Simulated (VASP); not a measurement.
Write the native input for VASP 6.6.1 that does the following.

| Property | Result |
| --- | --- |
| Task | single point |
| Functional | PBE |
| Potentials or basis | VASP PAW PBE potentials, release 64 (Ti_sv, C) |
| Cutoff | 600 eV |
| k mesh | 3 × 3 × 4 |
| Occupations | gaussian, width 0.2 eV |
| Spin | no spin polarisation |
| Dipole correction | no |
| Further INCAR settings | ALGO = Normal; EDIFF = 1e-06; NBANDS = 50 |

The structure of Ti3C lies in POSCAR:

```
Ti3C
1.0
    5.3723371388     -0.0000000027      0.0000000000
   -2.6861685671      4.6525804413      0.0000000000
    0.0000000000      0.0000000000      4.0955303216
Ti C
6 2
Direct
    0.8228253008      0.1771746992      0.7500000000
    0.3543493984      0.1771746992      0.7500000000
    0.8228253008      0.6456506016      0.7500000000
    0.1771746992      0.8228253008      0.2500000000
    0.6456506016      0.8228253008      0.2500000000
    0.1771746992      0.3543493984      0.2500000000
    0.6666666667      0.3333333333      0.2500000000
    0.3333333333      0.6666666667      0.7500000000
```

The cell was generated, and may not be a known phase.

The input as run:

INCAR

```
PREC     = Accurate       # precision mode
ENCUT    = 600            # plane-wave cutoff, eV
EDIFF    = 1E-6           # SCF threshold, eV
ISMEAR   = 0              # smearing method
SIGMA    = 0.2            # smearing width, eV
LREAL    = F              # projectors in reciprocal space
LASPH    = T              # aspherical terms in the spheres
NELM     = 120            # most SCF steps
ALGO     = Normal         # electronic algorithm
ISIF     = 2              # what is computed and relaxed
LWAVE    = F              # write WAVECAR
LCHARG   = F              # write CHGCAR
GGA      = PE             # functional
NBANDS   = 50             # bands
GGA_COMPAT= F
```

KPOINTS

```
Automatic mesh
0
Gamma
  3 3 4
```

Potentials or basis: VASP PAW PBE potentials, release 64 (Ti_sv, C).

Launch:

```bash
$ cat potpaw_PBE.64/Ti_sv/POTCAR potpaw_PBE.64/C/POTCAR > POTCAR
$ mpirun -np 1 vasp_std > vasp.out
```

Results of the run:

- Pressure: -0.2 GPa
- Largest force: 0.024 eV/Å
- Band gap on the k mesh: zero (bands 40 and 41 overlap by 0.46 eV)

Caveat: the k points lie up to 0.45 Å⁻¹ apart.

Run time: 88 s on 1 thread of Intel(R) Xeon(R) Processor (Emerald Rapids), with other jobs on the host, peak memory 0.28 GiB.
